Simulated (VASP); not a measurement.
Input of a VASP 6.6.1 run:

INCAR

```
ALGO = Normal ; EDIFF = 1E-6
ENCUT = 500 ; GGA = PE
GGA_COMPAT = F ; ISIF = 2
ISMEAR = 1 ; LASPH = T
LCHARG = T ; LELF = T
LREAL = F ; LVHAR = T
LWAVE = F ; NBANDS = 16
NELM = 120 ; PREC = Accurate
SIGMA = 0.2
```

File KPOINTS:

```
k-points
0
Gamma
  11 11 11
```

The input POSCAR:

```
SiW
1.0
    3.0570944066      0.0000000000      0.0000000000
    0.0000000000      3.0570944066      0.0000000000
    0.0000000000      0.0000000000      3.0570944066
W Si
1 1
Direct
    0.0000000000      0.0000000000      0.0000000000
    0.5000000000      0.5000000000      0.5000000000
```

Potentials or basis: VASP PAW PBE potentials, release 64 (W_sv, Si).

Command:

```bash
$ cat potpaw_PBE.64/W_sv/POTCAR potpaw_PBE.64/Si/POTCAR > POTCAR
$ mpirun -np 1 vasp_std > vasp.out
```

(1) What does it give for the pressure?

(2) Predict the band gap on the k mesh.

Answers

(1) 0.3 GPa.

(2) zero (bands 9 and 10 overlap by 2.91 eV).

Caveat: spin-orbit coupling is left out, which moves the levels of the heavy elements.

Time and hardware: the PBE single point behind this (2 atoms in its input) needed 21 s (wall time) on one MPI rank of Intel Xeon 8481C. The host was shared, so the time is rough.
